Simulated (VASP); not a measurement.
# MgO (P3m1) in VASP: further runs, part 2 of 2

VASP 6.6.1. The steps go on from the part before.

**4. Single point, LDA (the distance across one plane changed)**

Contents of INCAR:

```
SYSTEM = MgO
ALGO = Normal
EDIFF = 1E-6
ENCUT = 840
GGA_COMPAT = .FALSE.
ISIF = 2
ISMEAR = 0
LASPH = .TRUE.
LCHARG = .TRUE.
LELF = .TRUE.
LREAL = .FALSE.
LVHAR = .TRUE.
LWAVE = .FALSE.
NBANDS = 60
NELM = 120
PREC = Accurate
SIGMA = 0.05
```

Contents of KPOINTS:

```
k-points
0
G
  9 9 2
  0 0 0
```

Contents of POSCAR:

```
MgO
1.0
    2.1351500000     -2.1351500000      0.0000000000
    2.1351500000      0.0000000000     -2.1351500000
   11.1386762114     11.1386762114     11.1386762114
Mg O
6 6
Direct
    0.6666666667      0.6666666667      0.0319479915
    0.0000000000      0.0000000000      0.6709078223
    0.3333333333      0.3333333333      0.1597399577
    0.6666666667      0.6666666667      0.4153238900
    0.0000000000      0.0000000000      0.2875319238
    0.3333333333      0.3333333333      0.5431158561
    0.6666666667      0.6666666667      0.2236359408
    0.0000000000      0.0000000000      0.0958439746
    0.3333333333      0.3333333333      0.3514279069
    0.6666666667      0.6666666667      0.6070118392
    1.0000000000      1.0000000000      0.4792198731
    0.3333333333      0.3333333333      0.7348038054
```

Potentials or basis: VASP PAW LDA potentials, release 64 (Mg_sv, O).

Command:

```
$ cat potpaw_LDA.64/Mg_sv/POTCAR potpaw_LDA.64/O/POTCAR > POTCAR
$ mpirun -np 1 vasp_std > vasp.out
```

OUTCAR:

```text
SYSTEM = MgO
   EDIFF = 1E-6
   ENCUT = 840
   ISIF = 2
   ISMEAR = 0
   LASPH = .TRUE.
   LREAL = .FALSE.
   NELM = 120
   PREC = Accurate

 ion  position               nearest neighbor table
   1  0.667  0.667  0.032-
   2  0.000  0.000  0.671-
   3  0.333  0.333  0.160-
   4  0.667  0.667  0.415-
   5  0.000  0.000  0.288-
   6  0.333  0.333  0.543-
   7  0.667  0.667  0.224-
   8  0.000  0.000  0.096-
   9  0.333  0.333  0.351-
  10  0.667  0.667  0.607-
  11  0.000  0.000  0.479-
  12  0.333  0.333  0.735-

  LATTYP: Found a hexagonal cell.
 ALAT       =     3.0195580877
 C/A-ratio  =     6.3892637819

  Lattice vectors:

 A1 = (  -2.1351500000,   0.0000000000,   2.1351500000)
 A2 = (   2.1351500000,  -2.1351500000,   0.0000000000)
 A3 = (  11.1386762114,  11.1386762114,  11.1386762114)

Analysis of symmetry for initial positions (statically):
=====================================================================
 Subroutine PRICEL returns:
 Original cell was already a primitive cell.

 Routine SETGRP: Setting up the symmetry group for a
 hexagonal supercell.

 Subroutine GETGRP returns: Found  6 space group operations
 (whereof  6 operations were pure point group operations)
 out of a pool of 24 trial point group operations.

The static configuration has the point symmetry C_3v.

Analysis of symmetry for dynamics (positions and initial velocities):
=====================================================================
 Subroutine PRICEL returns:
 Original cell was already a primitive cell.

[... 149 lines left out ...]
  Thomas-Fermi vector in A             =   2.526201
   LORBIT       =      0    0 simple, 1 ext, 2 COOP (PROOUT), +10 PAW based schemes
   GGA     = CA    functional components
   LHFCALC =     F    Hartree Fock is set to
   AEXX    =    0.0000 exact exchange contribution
   IVDW    =     0    specifies the selected vdW correction
   LEPSILON=     F    determine dielectric tensor
   LRPA    =     F    only Hartree local field effects (RPA)
 non-spin polarized calculation
 Gauss-broadening in eV      SIGMA  =   0.05
  energy-cutoff  :      840.00
  volume of cell :      152.34
 maximum number of plane-waves:      8475
 NGX is ok and might be reduce to    30

 number of electron      95.9999952 magnetization

 Free energy of the ion-electron system (eV)
  ---------------------------------------------------
  ext. energy  EPLUGINS =         0.00000000
  ---------------------------------------------------
  free energy    TOTEN  =       -73.20932302 eV

  energy without entropy =      -73.20079143  energy(sigma->0) =      -73.20505723

 E-fermi :   1.6351     XC(G=0):  -9.8976

 val. band max:        1.6147318898   @ k =   0.3333   0.1111  -0.0000
 cond. band min:       1.6759291331   @ k =   0.3333   0.0000   0.0000
 fundamental gap:      0.0611972433
 Fermi energy:         1.6350933340

 k-point     1 :       0.0000    0.0000    0.0000
  band No.  band energies     occupation
      1     -73.7929      2.00000
      2     -72.9102      2.00000
      3     -72.1533      2.00000
      4     -71.4279      2.00000
      5     -70.6953      2.00000
      6     -69.8467      2.00000
[... 1501 lines left out ...]
     59      11.0981      0.00000
     60      11.1224      0.00000

------------------------ aborting loop because EDIFF is reached ----------------------------------------

  FORCE on cell =-STRESS in cart. coord.  units (eV):
  Direction    XX          YY          ZZ          XY          YZ          ZX
  --------------------------------------------------------------------------------------
  -------------------------------------------------------------------------------------
  Total       -7.7116060     -7.7116060     -7.7116060     -0.0807364     -0.0807364     -0.0807364
  in kB      -81.1042851    -81.1042851    -81.1042851     -0.8491187     -0.8491187     -0.8491187
  external PRESSURE =     -81.1042851 kB  Pullay stress =       0.0000000 kB

 VOLUME and BASIS-vectors are now :
 -----------------------------------------------------------------------------
  energy-cutoff  :      840.00
  volume of cell :      152.34
      direct lattice vectors                 reciprocal lattice vectors
     2.135150000 -2.135150000  0.000000000     0.156117057 -0.312234113  0.156117057
     2.135150000  0.000000000 -2.135150000     0.156117057  0.156117057 -0.312234113
    11.138676211 11.138676211 11.138676211     0.029925758  0.029925758  0.029925758

 POSITION                                       TOTAL-FORCE (eV/Angst)
 -----------------------------------------------------------------------------------
      3.20272     -1.06758     -1.06758         0.132047      0.132047      0.132047
      7.47303      7.47303      7.47303         0.650826      0.650826      0.650826
      3.20273      1.06758      1.06758         0.389290      0.389290      0.389290
      7.47303      3.20273      3.20273         0.340098      0.340098      0.340098
      3.20272      3.20272      3.20272         0.339869      0.339869      0.339869
      7.47302      5.33787      5.33787         0.346233      0.346233      0.346233
      5.33788      1.06758      1.06758        -0.337411     -0.337411     -0.337411
      1.06757      1.06757      1.06757        -0.087811     -0.087811     -0.087811
      5.33787      3.20273      3.20273        -0.338471     -0.338471     -0.338471
      9.60818      5.33787      5.33787        -0.406494     -0.406494     -0.406494
      5.33788      5.33788      5.33788        -0.342511     -0.342511     -0.342511
      9.60818      7.47303      7.47303        -0.685665     -0.685665     -0.685665
 -----------------------------------------------------------------------------------
    total drift:                               -0.001198     -0.001198     -0.001198

  FREE ENERGIE OF THE ION-ELECTRON SYSTEM (eV)
  ---------------------------------------------------
  free  energy   TOTEN  =       -73.2093230221 eV

  energy  without entropy=      -73.2007914308  energy(sigma->0) =      -73.20505723
```

stdout:

```text
POSCAR found type information on POSCAR MgO
 POSCAR found :  2 types and      12 ions
 scaLAPACK will be used
 LDA part: xc-table for (Slater(with rela. corr.)+CA(PZ))
 , standard interpolation
 POSCAR, INCAR and KPOINTS ok, starting setup
 FFT: planning ... GRIDC
 FFT: planning ... GRID_SOFT
 FFT: planning ... GRID
 WAVECAR not read
 entering main loop
```

Wall time 20 min (1 thread of Intel Xeon Platinum 8259CL at 2.50GHz (Skylake/Cascade Lake), shared host); peak memory 0.52 GiB.

What came out:

```
Free energy            : -73.2093 eV
Pressure               : -8.1 GPa
Largest force          : 1.188 eV/Å
Band gap on the k mesh : zero (bands 48 and 49 overlap by 0.44 eV)
```

Forces on the atoms (eV/Å):
```
Mg   0.132  0.132  0.132
Mg   0.651  0.651  0.651
Mg   0.389  0.389  0.389
Mg   0.340  0.340  0.340
Mg   0.340  0.340  0.340
Mg   0.346  0.346  0.346
O   -0.337 -0.337 -0.337
O   -0.088 -0.088 -0.088
O   -0.338 -0.338 -0.338
O   -0.406 -0.406 -0.406
O   -0.343 -0.343 -0.343
O   -0.686 -0.686 -0.686
```

Levels at points of the mesh, in eV from the Fermi level:
```
           k point  band 45  band 46  band 47  band 48  band 49  band 50  band 51  band 52
(0.00, 0.00, 0.00)    -0.80    -0.80    -0.38     0.42     0.42     2.28     3.37     4.32
(0.00, 0.00, 0.50)    -0.80    -0.80    -0.37     0.42     0.42     2.26     3.41     4.28
```

Caveat: the cell differs from its parent crystal (the distance across one plane changed); the cell stands under tension; semilocal functionals underestimate gaps, and a narrow one can read as zero; forces of over 1 eV/Å act on the atoms, so gaps and moduli don't describe the material at rest.

**5. The runs side by side**

```tsv
cell	gap on the mesh (eV)	pressure (GPa)	largest force (eV/Å)
a = 3.020, b = 3.020, c = 15.543 Å, angles 90.0, 90.0, 60.0°, 12 atoms	0.48	-13.1	3.06
a = 3.020, b = 3.020, c = 17.793 Å, angles 90.0, 90.0, 60.0°, 12 atoms	none	-8.9	1.19
a = 3.020, b = 3.020, c = 19.293 Å, angles 90.0, 90.0, 60.0°, 12 atoms	none	-8.1	1.19
```

Alike in all rows: task single point; level LDA; potentials or basis VASP PAW LDA potentials, release 64 (Mg_sv, O); no spin polarisation; k mesh 9 × 9 × 2; cutoff (eV) 840; smearing gaussian 0.05 eV.

Caveats: the cell stands under tension; semilocal functionals underestimate gaps, and a narrow one can read as zero; forces of over 1 eV/Å act on the atoms, so gaps and moduli don't describe the material at rest.

Absolute energies hang on the potentials; compare differences alone.

The gap in the log of VASP goes by the Fermi energy; the results here count the filled bands.